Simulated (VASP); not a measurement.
# CdTe in VASP: settings compared, part 2 of 2

VASP 6.6.1.

**3. Single point, PBE**

The input, INCAR:

```
SYSTEM = CdTe
PREC = Accurate ; ENCUT = 400
EDIFF = 1E-6 ; ISMEAR = -1
SIGMA = 0.02 ; LREAL = .False.
LASPH = .True. ; NELM = 120
ALGO = Normal ; ISIF = 2
LWAVE = .False. ; LCHARG = .True.
LDIPOL = .True. ; IDIPOL = 3
DIPOL = 0.5 0.5 0.333 ; GGA = PE
LELF = .True. ; LVHAR = .True.
LVACPOTAV = .True. ; NBANDS = 16
GGA_COMPAT = .False. ; NELMDL = -8
```

The input, KPOINTS:

```
Automatic mesh
0
Gamma
  6 6 1
  0 0 0
```

The input, POSCAR:

```
CdTe
1.0
    4.6936159729      0.0000000000      0.0000000000
   -2.3468079864      4.0647906681      0.0000000000
    0.0000000000      0.0000000000     24.6000000000
Cd Te
1 1
Direct
    0.3333333333      0.6666666667      0.3250793612
    0.6666666667      0.3333333333      0.3415873055
```

Potentials or basis: VASP PAW PBE potentials, release 64 (Cd, Te).

Started as:

```
$ cat potpaw_PBE.64/Cd/POTCAR potpaw_PBE.64/Te/POTCAR > POTCAR
$ mpirun -np 1 vasp_std > vasp.out
```

OUTCAR:

```text
SYSTEM = CdTe
   PREC = Accurate
   ENCUT = 400
   EDIFF = 1E-6
   ISMEAR = -1
   LREAL = .False.
   LASPH = .True.
   NELM = 120
   ISIF = 2
   GGA = PE
   NELMDL = -8

 ion  position               nearest neighbor table
   1  0.333  0.667  0.325-   2 2.74   2 2.74   2 2.74
   2  0.667  0.333  0.342-   1 2.74   1 2.74   1 2.74

  LATTYP: Found a hexagonal cell.
 ALAT       =     4.6936159729
 C/A-ratio  =     5.2411616421

  Lattice vectors:

 A1 = (   4.6936159729,   0.0000000000,   0.0000000000)
 A2 = (  -2.3468079864,   4.0647906681,   0.0000000000)
 A3 = (   0.0000000000,   0.0000000000,  24.6000000000)

Analysis of symmetry for initial positions (statically):
=====================================================================
 Subroutine PRICEL returns:
 Original cell was already a primitive cell.

 Routine SETGRP: Setting up the symmetry group for a
 hexagonal supercell.

 Subroutine GETGRP returns: Found  6 space group operations
 (whereof  6 operations were pure point group operations)
 out of a pool of 24 trial point group operations.

The static configuration has the point symmetry C_3v.

Analysis of symmetry for dynamics (positions and initial velocities):
=====================================================================
 Subroutine PRICEL returns:
 Original cell was already a primitive cell.

 Routine SETGRP: Setting up the symmetry group for a
 hexagonal supercell.

 Subroutine GETGRP returns: Found  6 space group operations
 (whereof  6 operations were pure point group operations)
 out of a pool of 24 trial point group operations.

The dynamic configuration has the point symmetry C_3v.

 Subroutine INISYM returns: Found  6 space group operations
 (whereof  6 operations are pure point group operations),
 and found     1 'primitive' translations

----------------------------------------------------------------------------------------
[... 97 lines left out ...]
  Fermi-wavevector in a.u.,A,eV,Ry     =   0.552084  1.043288  4.147016  0.304797
  Thomas-Fermi vector in A             =   1.584370
   LORBIT       =      0    0 simple, 1 ext, 2 COOP (PROOUT), +10 PAW based schemes
   GGA     = PE    functional components
   LHFCALC =     F    Hartree Fock is set to
   AEXX    =    0.0000 exact exchange contribution
   IVDW    =     0    specifies the selected vdW correction
   LEPSILON=     F    determine dielectric tensor
   LRPA    =     F    only Hartree local field effects (RPA)
 non-spin polarized calculation
  energy-cutoff  :      400.00
  volume of cell :      469.33
 maximum number of plane-waves:      8551
 NGX is ok and might be reduce to    32
   NGX = 15   NGY = 15   NGZ = 81

 dipolmoment           0.000000      0.000000     -0.000001 electrons x Angstroem

 number of electron      18.0000003 magnetization

 dipolmoment           0.000000      0.000000      0.061142 electrons x Angstroem

 Free energy of the ion-electron system (eV)
  ---------------------------------------------------
  ext. energy  EPLUGINS =         0.00000000
  ---------------------------------------------------
  free energy    TOTEN  =        -4.30284899 eV

  energy without entropy =       -4.30284899  energy(sigma->0) =       -4.30284899

 E-fermi :  -3.9874     XC(G=0):  -1.7278

 val. band max:       -4.4133824190   @ k =   0.0000   0.0000   0.0000
 cond. band min:      -3.2191459808   @ k =   0.0000   0.0000   0.0000
 fundamental gap:      1.1942364382
 Fermi energy:        -3.9873657162

 k-point     1 :       0.0000    0.0000    0.0000
  band No.  band energies     occupation
      1     -14.7795      2.00000
      2     -12.4423      2.00000
      3     -12.4423      2.00000
      4     -12.1540      2.00000
      5     -12.1540      2.00000
      6     -11.9467      2.00000
[... 110 lines left out ...]
      3     -12.2716      2.00000
      4     -12.1931      2.00000
      5     -12.1698      2.00000
      6     -11.6220      2.00000
[... 8 lines left out ...]
     15       3.0544      0.00000
     16       3.3475      0.00000

------------------------ aborting loop because EDIFF is reached ----------------------------------------

  FORCE on cell =-STRESS in cart. coord.  units (eV):
  Direction    XX          YY          ZZ          XY          YZ          ZX
  --------------------------------------------------------------------------------------
  -------------------------------------------------------------------------------------
  Total        0.4791321      0.4791321     -0.0964676      0.0000000      0.0000000      0.0000000
  in kB        1.6356296      1.6356296     -0.3293149      0.0000000      0.0000000      0.0000000
  external PRESSURE =       0.9806481 kB  Pullay stress =       0.0000000 kB

 VOLUME and BASIS-vectors are now :
 -----------------------------------------------------------------------------
  energy-cutoff  :      400.00
  volume of cell :      469.33
      direct lattice vectors                 reciprocal lattice vectors
     4.693615973  0.000000000  0.000000000     0.213055351  0.123007564  0.000000000
    -2.346807986  4.064790668  0.000000000     0.000000000  0.246015129  0.000000000
     0.000000000  0.000000000 24.600000000     0.000000000  0.000000000  0.040650407

 POSITION                                       TOTAL-FORCE (eV/Angst)
 -----------------------------------------------------------------------------------
     -0.00000      2.70986      7.99695         0.000000      0.000000     -0.089905
      2.34681      1.35493      8.40305         0.000000     -0.000000      0.089905
 -----------------------------------------------------------------------------------
    total drift:                               -0.000000     -0.000000      0.000149

  FREE ENERGIE OF THE ION-ELECTRON SYSTEM (eV)
  ---------------------------------------------------
  free  energy   TOTEN  =        -4.3028489934 eV

  energy  without entropy=       -4.3028489934  energy(sigma->0) =       -4.30284899

 vacuum level on the upper side and lower side of the slab         1.363         0.783
```

OSZICAR:

```text
N       E                     dE             d eps       ncg     rms          rms(c)
DAV:   1     0.132386889498E+03    0.13239E+03   -0.41323E+03   224   0.581E+02
DAV:   2     0.720055270145E+01   -0.12519E+03   -0.11340E+03   328   0.155E+02
DAV:   3    -0.446040351813E+01   -0.11661E+02   -0.11598E+02   232   0.663E+01
[... 15 lines left out ...]
DAV:  19    -0.430282116861E+01   -0.43730E-04   -0.46547E-06   224   0.501E-03    0.225E-03
DAV:  20    -0.430284151209E+01   -0.20343E-04   -0.11268E-06   216   0.251E-03    0.418E-03
DAV:  21    -0.430284446478E+01   -0.29527E-05   -0.61756E-08   216   0.924E-04    0.204E-03
DAV:  22    -0.430284860615E+01   -0.41414E-05   -0.11684E-07   216   0.133E-03    0.216E-03
DAV:  23    -0.430284899342E+01   -0.38727E-06   -0.75698E-09   224   0.566E-04
   1 F= -.43028490E+01 E0= -.43028490E+01  d E =-.290546E-10
```

stdout:

```text
POSCAR found type information on POSCAR CdTe
 POSCAR found :  2 types and       2 ions
 scaLAPACK will be used
 LDA part: xc-table for (Slater+PW92), standard interpolation
 POSCAR, INCAR and KPOINTS ok, starting setup
 FFT: planning ... GRIDC
 FFT: planning ... GRID_SOFT
 FFT: planning ... GRID
 WAVECAR not read
 entering main loop
 -----------------------------------------------------------------------------
|                                                                             |
|           W    W    AA    RRRRR   N    N  II  N    N   GGGG   !!!           |
|           W    W   A  A   R    R  NN   N  II  NN   N  G    G  !!!           |
|           W    W  A    A  R    R  N N  N  II  N N  N  G       !!!           |
|           W WW W  AAAAAA  RRRRR   N  N N  II  N  N N  G  GGG   !            |
|           WW  WW  A    A  R   R   N   NN  II  N   NN  G    G                |
|           W    W  A    A  R    R  N    N  II  N    N   GGGG   !!!           |
|                                                                             |
|     Did not find any points to average over, which means that no vacuum     |
|     field-free region was found. Please increase the size of  your cell     |
|     in the dimension of the dipole correction to obtain accurate            |
|     workfunction values.                                                    |
|                                                                             |
 -----------------------------------------------------------------------------
```

It took 66 s on 1 thread of Intel Xeon 8481C, shared host; peak memory 0.39 GiB.

What came out:

* Free energy: -4.3028 eV
* Largest force: 0.090 eV/Å
* Band gap on the k mesh: 1.19 eV

Forces in eV/Å, atoms in the order of the input:
```
Cd   0.000  0.000 -0.090
Te   0.000  0.000  0.090
```

Caveat: spin-orbit coupling is left out, which moves the levels of the heavy elements.

**4. Single point, r2SCAN**

POSCAR is that of step 3.

The input, INCAR.step1:

```
SYSTEM = CdTe
ALGO = Normal
DIPOL = 0.5 0.5 0.333
EDIFF = 1E-5
ENCUT = 440
GGA = PE
GGA_COMPAT = .FALSE.
IDIPOL = 3
ISMEAR = -1
LASPH = .TRUE.
LCHARG = .FALSE.
LDIPOL = .TRUE.
LREAL = .FALSE.
LWAVE = .TRUE.
NBANDS = 16
NELM = 120
NELMDL = -8
PREC = Accurate
SIGMA = 0.02
```

The input, INCAR.step2:

```
SYSTEM = CdTe
ALGO = Normal
DIPOL = 0.5 0.5 0.333
EDIFF = 1E-6
ENCUT = 440
GGA_COMPAT = .FALSE.
IDIPOL = 3
ISIF = 2
ISMEAR = -1
ISTART = 1
LASPH = .TRUE.
LCHARG = .TRUE.
LDIPOL = .TRUE.
LELF = .TRUE.
LMIXTAU = .TRUE.
LREAL = .FALSE.
LVACPOTAV = .TRUE.
LVHAR = .TRUE.
LWAVE = .FALSE.
METAGGA = R2SCAN
NBANDS = 16
NELM = 120
PREC = Accurate
SIGMA = 0.02
```

The input, KPOINTS:

```
k-points
0
G
  6 6 1
  0 0 0
```

Started as:

```
$ cat potpaw_PBE.64/Cd/POTCAR potpaw_PBE.64/Te/POTCAR > POTCAR
$ cp INCAR.step1 INCAR
$ mpirun -np 1 vasp_std > vasp.out
$ cp INCAR.step2 INCAR
$ mpirun -np 1 vasp_std > vasp.out
```

Run time: 7.1 min. Hardware: 1 thread of Intel Xeon (Emerald Rapids), shared host; peak memory 0.47 GiB.

It converged, with:

```yaml
Free_energy: -46.0138 eV
Band_gap_on_the_k_mesh: 1.65 eV
Ionisation_potential_of_the_upper_face: 6.02 eV
```

Forces on the atoms (eV/Å):
```
Cd   0.000  0.000 -0.002
Te   0.000  0.000  0.002
```

Levels at points of the mesh, in eV from the valence-band top:
```csv
k point,band 6,band 7,band 8,band 9,band 10,band 11,band 12,band 13
"(0.00, 0.00, 0.00)",-7.80,-1.23,0.00,0.00,1.65,4.82,5.64,5.80
"(0.50, 0.00, 0.00)",-7.53,-3.73,-1.15,-0.26,3.02,4.02,6.96,7.42
```

Caveat: the PAW data sets were made with another functional, which shifts forces and pressure a little; spin-orbit coupling is left out, which moves the levels of the heavy elements.

**5. Single point, PBEsol**

This run uses another cell than the first one.

The input, INCAR:

```
SYSTEM = CdTe
PREC = Accurate
ENCUT = 400
EDIFF = 1E-6
ISMEAR = -1
SIGMA = 0.02
LREAL = .False.
LASPH = .True.
NELM = 120
ALGO = Normal
ISIF = 2
LWAVE = .False.
LCHARG = .True.
LDIPOL = .True.
IDIPOL = 3
DIPOL = 0.5 0.5 0.333
GGA = PS
LELF = .True.
LVHAR = .True.
LVACPOTAV = .True.
NBANDS = 16
GGA_COMPAT = .False.
NELMDL = -8
```

The input, KPOINTS:

```
regular mesh
0
Gamma
  6 6 1
  0 0 0
```

The input, POSCAR:

```
CdTe
1.0
    4.6374578554      0.0000000000      0.0000000000
   -2.3187289277      4.0161563118      0.0000000000
    0.0000000000      0.0000000000     24.6000000000
Cd Te
1 1
Direct
    0.3333333333      0.6666666667      0.3235570962
    0.6666666667      0.3333333333      0.3431095705
```

Started as:

```
$ cat potpaw_PBE.64/Cd/POTCAR potpaw_PBE.64/Te/POTCAR > POTCAR
$ mpirun -np 1 vasp_std > vasp.out
```

Wall time 70 s (1 thread of Intel Xeon (Emerald Rapids), shared host); peak memory 0.36 GiB.

Results (log left out):

```yaml
Free_energy: -4.8575 eV
Largest_force: 0.008 eV/Å
Band_gap_on_the_k_mesh: 1.27 eV
```

Forces in eV/Å, atoms in the order of the input:
```
Cd   0.000  0.000 -0.008
Te   0.000  0.000  0.008
```

Levels at points of the mesh, in eV from the valence-band top:
| k point | band 7 | band 8 | band 9 | band 10 | band 11 | band 12 |
| --- | --- | --- | --- | --- | --- | --- |
| (0.00, 0.00, 0.00) | -1.38 | 0.00 | 0.00 | 1.27 | 4.26 | 5.27 |
| (0.50, 0.00, 0.00) | -3.85 | -1.17 | -0.35 | 2.59 | 3.55 | 6.40 |

Caveat: the PAW data sets were made with another functional, which shifts forces and pressure a little; spin-orbit coupling is left out, which moves the levels of the heavy elements.

**6. Single point, LDA**

This run uses another cell than the first one.

The input, INCAR:

```
SYSTEM = CdTe
PREC = Accurate ; ENCUT = 400
EDIFF = 1E-6 ; ISMEAR = -1
SIGMA = 0.02 ; LREAL = .FALSE.
LASPH = .TRUE. ; NELM = 120
ALGO = Normal ; ISIF = 2
LWAVE = .FALSE. ; LCHARG = .TRUE.
LDIPOL = .TRUE. ; IDIPOL = 3
DIPOL = 0.5 0.5 0.333 ; GGA = CA
LELF = .TRUE. ; LVHAR = .TRUE.
LVACPOTAV = .TRUE. ; NBANDS = 16
GGA_COMPAT = .FALSE. ; NELMDL = -8
```

The input, KPOINTS:

```
regular mesh
0
G
  6 6 1
  0 0 0
```

The input, POSCAR:

```
CdTe
1.0
    4.5859397193      0.0000000000      0.0000000000
   -2.2929698597      3.9715402972      0.0000000000
    0.0000000000      0.0000000000     24.6000000000
Cd Te
1 1
Direct
    0.3333333333      0.6666666667      0.3240343657
    0.6666666667      0.3333333333      0.3426323010
```

Potentials or basis: VASP PAW LDA potentials, release 64 (Cd, Te).

Started as:

```
$ cat potpaw_LDA.64/Cd/POTCAR potpaw_LDA.64/Te/POTCAR > POTCAR
$ mpirun -np 1 vasp_std > vasp.out
```

It took 54 s on 1 thread of Intel Xeon 8481C, shared host; peak memory 0.29 GiB.

It converged, with:

| Property | Result |
| --- | --- |
| Free energy | -5.2867 eV |
| Largest force | 0.013 eV/Å |
| Band gap on the k mesh | 1.25 eV |

Forces on the atoms (eV/Å):
```
Cd   0.000  0.000 -0.013
Te   0.000  0.000  0.013
```

Levels at points of the mesh, in eV from the valence-band top:
| k point | band 7 | band 8 | band 9 | band 10 | band 11 | band 12 |
| --- | --- | --- | --- | --- | --- | --- |
| (0.00, 0.00, 0.00) | -1.48 | 0.00 | 0.00 | 1.25 | 4.26 | 5.33 |
| (0.50, 0.00, 0.00) | -4.02 | -1.25 | -0.39 | 2.56 | 3.43 | 6.41 |

Caveat: spin-orbit coupling is left out, which moves the levels of the heavy elements.

**7. The runs side by side**

| level | potentials or basis | cell | cutoff (eV) | smearing | gap on the mesh (eV) | largest force (eV/Å) |
| --- | --- | --- | --- | --- | --- | --- |
| LDA | VASP PAW LDA potentials, release 64 (Cd, Te) | a = 4.694, b = 4.694, c = 24.600 Å, angles 90.0, 90.0, 120.0°, 2 atoms, atomic positions A | 400 | gaussian 0.01 eV | 1.04 | 0.06 |
| PBE | VASP PAW PBE potentials, release 64 (Cd, Te) | a = 4.694, b = 4.694, c = 24.600 Å, angles 90.0, 90.0, 120.0°, 2 atoms, atomic positions A | 400 | fermi-dirac 0.02 eV | 1.19 | 0.09 |
| r2SCAN | VASP PAW PBE potentials, release 64 (Cd, Te) | a = 4.694, b = 4.694, c = 24.600 Å, angles 90.0, 90.0, 120.0°, 2 atoms, atomic positions A | 440 | fermi-dirac 0.02 eV | 1.65 | - |
| PBEsol | VASP PAW PBE potentials, release 64 (Cd, Te) | a = 4.637, b = 4.637, c = 24.600 Å, angles 90.0, 90.0, 120.0°, 2 atoms, atomic positions B | 400 | fermi-dirac 0.02 eV | 1.27 | 0.01 |
| LDA | VASP PAW LDA potentials, release 64 (Cd, Te) | a = 4.586, b = 4.586, c = 24.600 Å, angles 90.0, 90.0, 120.0°, 2 atoms, atomic positions C | 400 | fermi-dirac 0.02 eV | 1.25 | 0.01 |

Alike in all rows: task single point; no spin polarisation; k mesh 6 × 6 × 1.

Caveats: spin-orbit coupling is left out, which moves the levels of the heavy elements; the PAW data sets were made with another functional, which shifts forces and pressure a little (at least some runs).

Total energies depend on the potentials used, so only differences within one code and one set of settings carry meaning.
